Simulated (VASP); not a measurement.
**Co: single point with PBEsol**

Crystal: Co.

```
Co
1.0
     3.90562    0.00000    0.00000
    -1.95281    3.38236    0.00000
     0.00000    0.00000    2.39219
Co
3
Direct
  0.00000 0.00000 0.00000
  0.33333 0.66667 0.50000
  0.66667 0.33333 0.50000
```

This isn't the form of Co at room conditions, which is hcp.

```yaml
Program: VASP 6.6.1
Task: single point
Functional: PBEsol
Potentials_or_basis: VASP PAW PBE potentials, release 64 (Co)
Cutoff: 520 eV
k_mesh: 11 × 11 × 15
Occupations: fermi-dirac, width 0.1 eV
Spin: no spin polarisation
Dipole_correction: no
Further_INCAR_settings: ALGO = Normal; EDIFF = 1e-06; NBANDS = 20
```

The pressure is -10.4 GPa. The band gap on the k mesh is zero (an odd number of electrons rules out a gap without spin polarisation).

Stress tensor (GPa, compression positive):
```
-10.72   0.00   0.00
  0.00 -10.72   0.00
  0.00   0.00  -9.78
```

Levels at points of the mesh, in eV from the Fermi level:
| k point | band 10 | band 11 | band 12 | band 13 | band 14 | band 15 | band 16 | band 17 | band 18 | band 19 |
| --- | --- | --- | --- | --- | --- | --- | --- | --- | --- | --- |
| (0.00, 0.00, 0.00) | -1.54 | -0.96 | -0.96 | -0.93 | -0.93 | 0.45 | 0.45 | 6.99 | 6.99 | 7.01 |

It took 56 s on 1 thread of Intel(R) Xeon(R) 6975P-C (Granite Rapids) (shared host), peak memory 0.19 GiB.

Caveat: the cell stands under tension; the PAW data sets were made with another functional, which shifts forces and pressure a little; the run has no spin polarisation. Spin polarisation is off, so any magnetic state and its effect on volume and gap are missing.
